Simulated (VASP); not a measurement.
# GeSe5 (P-6m2) in VASP: a series of runs

Runs on GeSe5. Level: PBE. Tasks: single point.

Everything below comes from runs of VASP 6.6.1. Logs are shortened: lines on timing, memory, paths and dates and some standing lists are left out, and cuts for length are marked.

### 1 The cell of the first run

It takes space group P-6m2 (No. 187, hexagonal). Conventional cell: a = 3.541 Å, b = 3.541 Å, c = 14.823 Å, α = 90.00°, β = 90.00°, γ = 120.00°. Ge (site symmetry -6m2) has 6 Se at 2.64 Å and 6 Ge at 3.54 Å within 3.6 Å. Within 3.6 Å of Se (site symmetry 3m) lie 3 Ge at 2.64 Å and 7 Se at 3.36 to 3.54 Å. Within 3.6 Å of Se (site symmetry 3m) lie 10 Se at 2.71 to 3.57 Å. Within 3.6 Å of Se (site symmetry -6m2) lie 12 Se at 2.71 to 3.54 Å.

The cell was generated, and may not be a known phase.

### 2 Single point, PBE

Contents of INCAR:

```
SYSTEM = GeSe5
PREC = Accurate
ENCUT = 500
EDIFF = 1E-6
ISMEAR = 0
SIGMA = 0.2
LREAL = .FALSE.
LASPH = .TRUE.
NELM = 120
ALGO = Normal
ISIF = 2
LWAVE = .FALSE.
LCHARG = .FALSE.
GGA = PE
NBANDS = 31
GGA_COMPAT = .FALSE.
```

Contents of KPOINTS:

```
Automatic mesh
0
G
  6 6 1
  0 0 0
```

Contents of POSCAR:

```
GeSe5
1.0
    3.5406742751     -0.0000000031      0.0000000000
   -1.7703371348      3.0663138703      0.0000000000
    0.0000000000      0.0000000000     14.8230167854
Ge Se
1 5
Direct
    0.0000000000      0.0000000000      0.0000000000
    0.6666666667      0.3333333333      0.8867848480
    0.0000000000      0.0000000000      0.6204751998
    0.6666666667      0.3333333333      0.5000000000
    0.0000000000      0.0000000000      0.3795248002
    0.6666666667      0.3333333333      0.1132151520
```

Potentials or basis: VASP PAW PBE potentials, release 64 (Ge_d, Se).

On the command line:

```sh
> cat potpaw_PBE.64/Ge_d/POTCAR potpaw_PBE.64/Se/POTCAR > POTCAR
> mpirun -np 1 vasp_std > vasp.out
```

OUTCAR:

```text
SYSTEM = GeSe5
   PREC = Accurate
   ENCUT = 500
   EDIFF = 1E-6
   ISMEAR = 0
   LREAL = .FALSE.
   LASPH = .TRUE.
   NELM = 120
   ISIF = 2
   GGA = PE

 ion  position               nearest neighbor table
   1  0.000  0.000  0.000-   2 2.64   6 2.64   2 2.64   6 2.64   2 2.64   6 2.64
   2  0.667  0.333  0.887-   1 2.64   1 2.64   1 2.64
   3  0.000  0.000  0.620-   4 2.71   4 2.71   4 2.71
   4  0.667  0.333  0.500-   3 2.71   5 2.71   3 2.71   5 2.71   3 2.71   5 2.71
   5  0.000  0.000  0.380-   4 2.71   4 2.71   4 2.71
   6  0.667  0.333  0.113-   1 2.64   1 2.64   1 2.64

  LATTYP: Found a hexagonal cell.
 ALAT       =     3.5406742751
 C/A-ratio  =     4.1864954621

  Lattice vectors:

 A1 = (   3.5406742751,  -0.0000000031,   0.0000000000)
 A2 = (  -1.7703371348,   3.0663138703,   0.0000000000)
 A3 = (   0.0000000000,   0.0000000000,  14.8230167854)

Analysis of symmetry for initial positions (statically):
=====================================================================
 Subroutine PRICEL returns:
 Original cell was already a primitive cell.

 Routine SETGRP: Setting up the symmetry group for a
 hexagonal supercell.

 Subroutine GETGRP returns: Found 12 space group operations
 (whereof 12 operations were pure point group operations)
 out of a pool of 24 trial point group operations.

The static configuration has the point symmetry D_3h.

Analysis of symmetry for dynamics (positions and initial velocities):
=====================================================================
 Subroutine PRICEL returns:
 Original cell was already a primitive cell.

 Routine SETGRP: Setting up the symmetry group for a
 hexagonal supercell.

 Subroutine GETGRP returns: Found 12 space group operations
 (whereof 12 operations were pure point group operations)
 out of a pool of 24 trial point group operations.

The dynamic configuration has the point symmetry D_3h.

 Subroutine INISYM returns: Found 12 space group operations
 (whereof 12 operations are pure point group operations),
 and found     1 'primitive' translations

----------------------------------------------------------------------------------------

                                     Primitive cell

  volume of cell :     160.9308

  direct lattice vectors                    reciprocal lattice vectors
     3.540674275 -0.000000003  0.000000000     0.282432080  0.163062237  0.000000000
    -1.770337135  3.066313870  0.000000000     0.000000000  0.326124475  0.000000000
     0.000000000  0.000000000 14.823016785     0.000000000  0.000000000  0.067462650

  length of vectors
     3.540674275  3.540674275 14.823016785     0.326124475  0.326124475  0.067462650

  position of ions in fractional coordinates (direct lattice)
     0.000000000  0.000000000  0.000000000
     0.666666667  0.333333333  0.886784848
     0.000000000  0.000000000  0.620475200
     0.666666667  0.333333333  0.500000000
     0.000000000  0.000000000  0.379524800
     0.666666667  0.333333333  0.113215152

  ion indices of the primitive-cell ions
   primitive index   ion index
                 1           1
                 2           2
                 3           3
                 4           4
                 5           5
                 6           6

----------------------------------------------------------------------------------------

 KPOINTS: Automatic mesh

Automatic generation of k-mesh.
 Grid dimensions read from file:
 generate k-points for:    6    6    1

 Generating k-lattice:

  Cartesian coordinates                     Fractional coordinates (reciprocal lattice)
     0.047072013  0.027177040  0.000000000     0.166666667  0.000000000  0.000000000
     0.000000000  0.054354079  0.000000000     0.000000000  0.166666667  0.000000000
     0.000000000  0.000000000  0.067462650     0.000000000  0.000000000  1.000000000

  Length of vectors
     0.054354079  0.054354079  0.067462650

  Shift w.r.t. Gamma in fractional coordinates (k-lattice)
     0.000000000  0.000000000  0.000000000

 Subroutine IBZKPT returns following result:
 ===========================================

 Found      7 irreducible k-points:

 Following reciprocal coordinates:
            Coordinates               Weight
  0.000000  0.000000  0.000000      1.000000
  0.166667 -0.000000  0.000000      6.000000
  0.333333  0.000000  0.000000      6.000000
  0.500000 -0.000000  0.000000      3.000000
  0.166667  0.166667  0.000000      6.000000
  0.333333  0.166667  0.000000     12.000000
  0.333333  0.333333  0.000000      2.000000
   k-points           NKPTS =      7   k-points in BZ     NKDIM =      7   number of bands    NBANDS=     31
   number of dos      NEDOS =    301   number of ions     NIONS =      6
   total plane-waves  NPLWV =  84672
   dimension x,y,z NGX =    28 NGY =   28 NGZ =  108
   dimension x,y,z NGXF=    56 NGYF=   56 NGZF=  216
   ions per type =               1   5
   NGX,Y,Z   is equivalent  to a cutoff of  13.15, 13.15, 12.11 a.u.
   NGXF,Y,Z  is equivalent  to a cutoff of  26.29, 26.29, 24.23 a.u.
 SYSTEM =  GeSe5
   PREC   = accura    normal or accurate (medium, high low for compatibility)
   ISTART =      0    job   : 0-new  1-cont  2-samecut
   ICHARG =      2    charge: 1-file 2-atom 10-const
   ISPIN  =      1    spin polarized calculation?
   LNONCOLLINEAR =      F non collinear calculations
   LSORBIT =      F    spin-orbit coupling
   LASPH  =      T    aspherical Exc in radial PAW
   ENCUT  =  500.0 eV  36.75 Ry    6.06 a.u.   6.46  6.46 27.03*2*pi/ulx,y,z
   NELM   =    120;   NELMIN=  2; NELMDL= -5     # of ELM steps
   EDIFF  = 0.1E-05   stopping-criterion for ELM
   LREAL  =      F    real-space projection
   EDIFFG = 0.1E-04   stopping-criterion for IOM
   NSW    =      0    number of steps for IOM
   IBRION =     -1    ionic relax: 0-MD 1-quasi-New 2-CG
   NFREE  =      0    steps in history (QN), initial steepest desc. (CG)
   ISIF   =      2    stress and relaxation
   ISYM   =      2    0-nonsym 1-usesym 2-fastsym
   POTIM  = 0.5000    time-step for ionic-motion
   TEBEG  =    0.0;   TEEND  =   0.0 temperature during run
   PSTRESS=    0.0 pullay stress
   NELECT =      44.0000    total number of electrons
   NUPDOWN=      -1.0000    fix difference up-down
   EMIN   =  10.00;   EMAX   =-10.00  energy-range for DOS
   EFERMI =   0.00;   METHOD = LEGACY
   ISMEAR =     0;   SIGMA  =   0.20  broadening in eV -4-tet -1-fermi 0-gaus
   EFERMI_NEDOS =   21; number of points for ismear=-14 and -15
   IALGO  =     38    algorithm
   IMIX   =      4    mixing-type and parameters
     AMIX     =   0.40;   BMIX     =  1.00
     AMIX_MAG =   1.60;   BMIX_MAG =  1.00
  volume/ion in A,a.u.               =      26.82       181.00
  Fermi-wavevector in a.u.,A,eV,Ry     =   1.062542  2.007913 15.360909  1.128995
  Thomas-Fermi vector in A             =   2.197996
   LORBIT       =      0    0 simple, 1 ext, 2 COOP (PROOUT), +10 PAW based schemes
   GGA     = PE    functional components
   LHFCALC =     F    Hartree Fock is set to
   AEXX    =    0.0000 exact exchange contribution
   IVDW    =     0    specifies the selected vdW correction
   LEPSILON=     F    determine dielectric tensor
   LRPA    =     F    only Hartree local field effects (RPA)
 non-spin polarized calculation
 Gauss-broadening in eV      SIGMA  =   0.20
  energy-cutoff  :      500.00
  volume of cell :      160.93
 maximum number of plane-waves:      4117
 NGX is ok and might be reduce to    28

 number of electron      44.0000016 magnetization

 Free energy of the ion-electron system (eV)
  ---------------------------------------------------
  ext. energy  EPLUGINS =         0.00000000
  ---------------------------------------------------
  free energy    TOTEN  =       -20.27879846 eV

  energy without entropy =      -20.20382507  energy(sigma->0) =      -20.24131177

 E-fermi :   2.8893     XC(G=0):  -8.8888

 val. band max:        2.7937396625   @ k =   0.3333   0.3333   0.0000
 cond. band min:       2.9542177265   @ k =   0.3333   0.0000   0.0000
 fundamental gap:      0.1604780640
 Fermi energy:         2.8892598107

 k-point     1 :       0.0000    0.0000    0.0000
  band No.  band energies     occupation
      1     -22.0733      2.00000
      2     -22.0733      2.00000
      3     -22.0313      2.00000
      4     -22.0313      2.00000
      5     -22.0256      2.00000
      6     -13.6025      2.00000
[... 23 lines left out ...]
     30       8.1435      0.00000
     31       9.4330      0.00000

 k-point     2 :       0.1667   -0.0000    0.0000
  band No.  band energies     occupation
      1     -22.0744      2.00000
      2     -22.0685      2.00000
      3     -22.0353      2.00000
      4     -22.0321      2.00000
      5     -22.0229      2.00000
      6     -13.2768      2.00000
[... 23 lines left out ...]
     30       8.5979      0.00000
     31       9.6426      0.00000

 k-point     3 :       0.3333    0.0000    0.0000
  band No.  band energies     occupation
      1     -22.0770      2.00000
      2     -22.0587      2.00000
      3     -22.0431      2.00000
      4     -22.0336      2.00000
      5     -22.0172      2.00000
      6     -12.3904      2.00000
[... 23 lines left out ...]
     30       8.1551      0.00000
     31       9.7099      0.00000

 k-point     4 :       0.5000   -0.0000    0.0000
  band No.  band energies     occupation
      1     -22.0785      2.00000
      2     -22.0538      2.00000
      3     -22.0470      2.00000
      4     -22.0343      2.00000
      5     -22.0143      2.00000
      6     -11.6185      2.00000
[... 23 lines left out ...]
     30       8.5504      0.00000
     31       9.2825      0.00000

 k-point     5 :       0.1667    0.1667    0.0000
  band No.  band energies     occupation
      1     -22.0745      2.00000
      2     -22.0629      2.00000
      3     -22.0405      2.00000
      4     -22.0338      2.00000
      5     -22.0187      2.00000
      6     -12.6627      2.00000
[... 23 lines left out ...]
     30       9.0061      0.00000
     31       9.5198      0.00000

 k-point     6 :       0.3333    0.1667    0.0000
  band No.  band energies     occupation
      1     -22.0741      2.00000
      2     -22.0577      2.00000
      3     -22.0453      2.00000
      4     -22.0360      2.00000
      5     -22.0147      2.00000
      6     -11.6776      2.00000
[... 23 lines left out ...]
     30       9.0908      0.00000
     31      10.1495      0.00000

 k-point     7 :       0.3333    0.3333    0.0000
  band No.  band energies     occupation
      1     -22.0679      2.00000
      2     -22.0616      2.00000
      3     -22.0448      2.00000
      4     -22.0389      2.00000
      5     -22.0140      2.00000
      6     -11.0819      2.00000
[... 23 lines left out ...]
     30       9.8168      0.00000
     31      11.1035      0.00000

------------------------ aborting loop because EDIFF is reached ----------------------------------------

  FORCE on cell =-STRESS in cart. coord.  units (eV):
  Direction    XX          YY          ZZ          XY          YZ          ZX
  --------------------------------------------------------------------------------------
  -------------------------------------------------------------------------------------
  Total        0.3335301      0.3335301      0.7194737      0.0000000      0.0000000      0.0000000
  in kB        3.3205230      3.3205230      7.1628580      0.0000000      0.0000000      0.0000000
  external PRESSURE =       4.6013014 kB  Pullay stress =       0.0000000 kB

 VOLUME and BASIS-vectors are now :
 -----------------------------------------------------------------------------
  energy-cutoff  :      500.00
  volume of cell :      160.93
      direct lattice vectors                 reciprocal lattice vectors
     3.540674275 -0.000000003  0.000000000     0.282432080  0.163062237  0.000000000
    -1.770337135  3.066313870  0.000000000     0.000000000  0.326124475  0.000000000
     0.000000000  0.000000000 14.823016785     0.000000000  0.000000000  0.067462650

 POSITION                                       TOTAL-FORCE (eV/Angst)
 -----------------------------------------------------------------------------------
      0.00000      0.00000      0.00000        -0.000000      0.000000      0.000000
      1.77034      1.02210     13.14483        -0.000000      0.000000     -0.090156
      0.00000      0.00000      9.19731         0.000000      0.000000      0.071335
      1.77034      1.02210      7.41151        -0.000000     -0.000000      0.000000
      0.00000      0.00000      5.62570         0.000000      0.000000     -0.071335
      1.77034      1.02210      1.67819        -0.000000      0.000000      0.090156
 -----------------------------------------------------------------------------------
    total drift:                               -0.000000      0.000000      0.000000

  FREE ENERGIE OF THE ION-ELECTRON SYSTEM (eV)
  ---------------------------------------------------
  free  energy   TOTEN  =       -20.2787984629 eV

  energy  without entropy=      -20.2038250705  energy(sigma->0) =      -20.24131177
```

Wall time 48 s (1 thread of Intel Xeon 8481C, shared host); peak memory 0.27 GiB.

What came out:

* Free energy: -20.2788 eV
* Pressure: 0.5 GPa
* Largest force: 0.090 eV/Å
* Band gap on the k mesh: zero (bands 22 and 23 overlap by 1.08 eV)

Forces on the atoms (eV/Å):
```
Ge   0.000  0.000  0.000
Se   0.000  0.000 -0.090
Se   0.000  0.000  0.071
Se   0.000  0.000  0.000
Se   0.000  0.000 -0.071
Se   0.000  0.000  0.090
```

Caveat: the k points lie up to 0.42 Å⁻¹ apart, too coarse for converged energies and pressures of a metal; this functional lacks dispersion, which binds layers or chains, so the pressure and a relaxed spacing across them are unreliable.

### 3 Single point, PBE

Contents of INCAR:

```
PREC = Accurate
ENCUT = 500
EDIFF = 1E-6
ISMEAR = 0
SIGMA = 0.2
LREAL = F
LASPH = T
NELM = 120
ALGO = Normal
ISIF = 2
LWAVE = F
LCHARG = F
GGA = PE
NBANDS = 31
GGA_COMPAT = F
```

Contents of KPOINTS:

```
regular mesh
0
Gamma
  4 4 2
```

Contents of POSCAR:

```
GeSe5
1.0
    5.7924522245      0.0000000033      0.0000000000
   -2.8962261151      5.0164107749      0.0000000000
    0.0000000000      0.0000000000      5.5276785344
Ge Se
1 5
Direct
    0.3333333333      0.6666666667      0.5000000000
    0.8538864071      0.1461135929      0.0000000000
    0.8538864071      0.7077728142      0.0000000000
    0.2922271858      0.1461135929      0.0000000000
    0.3333333333      0.6666666667      0.0000000000
    0.0000000000      0.0000000000      0.5000000000
```

Potentials or basis: VASP PAW PBE potentials, release 64 (Ge_d, Se).

On the command line:

```sh
> cat potpaw_PBE.64/Ge_d/POTCAR potpaw_PBE.64/Se/POTCAR > POTCAR
> mpirun -np 1 vasp_std > vasp.out
```

Wall time 47 s (1 thread of Intel Xeon 8481C, shared host); peak memory 0.25 GiB.

The run converged. Its results:

| Quantity | Value |
| --- | --- |
| Free energy | -18.6432 eV |
| Pressure | 0.0 GPa |
| Largest force | 0.036 eV/Å |
| Band gap on the k mesh | zero (bands 22 and 23 overlap by 1.11 eV) |

Forces in eV/Å, atoms in the order of the input:
```
Ge   0.000  0.000  0.000
Se   0.032 -0.018  0.000
Se   0.000  0.036  0.000
Se  -0.032 -0.018  0.000
Se   0.000  0.000  0.000
Se   0.000  0.000  0.000
```

Stress tensor (GPa, compression positive):
```
-0.25  0.00  0.00
 0.00 -0.25  0.00
 0.00  0.00  0.43
```

Levels at points of the mesh, in eV from the Fermi level:
```
           k point  band 18  band 19  band 20  band 21  band 22  band 23  band 24  band 25  band 26  band 27
(0.00, 0.00, 0.00)    -1.89    -1.06    -1.06     0.58     0.58     1.17     1.50     1.68     1.68     4.11
(0.50, 0.00, 0.00)    -1.99    -1.84    -1.57    -1.36    -1.20    -0.15     1.39     1.57     1.68     2.48
(0.00, 0.00, 0.50)    -1.34    -0.42    -0.42    -0.30     0.97     0.97     1.34     1.51     1.61     1.61
(0.50, 0.00, 0.50)    -2.00    -1.62    -1.10    -0.95    -0.13     0.34     0.64     0.90     1.05     1.67
```

Caveat: the k points lie up to 0.57 Å⁻¹ apart, too coarse for converged energies and pressures of a metal.

The gap in the log of VASP goes by the Fermi energy; the results here count the filled bands.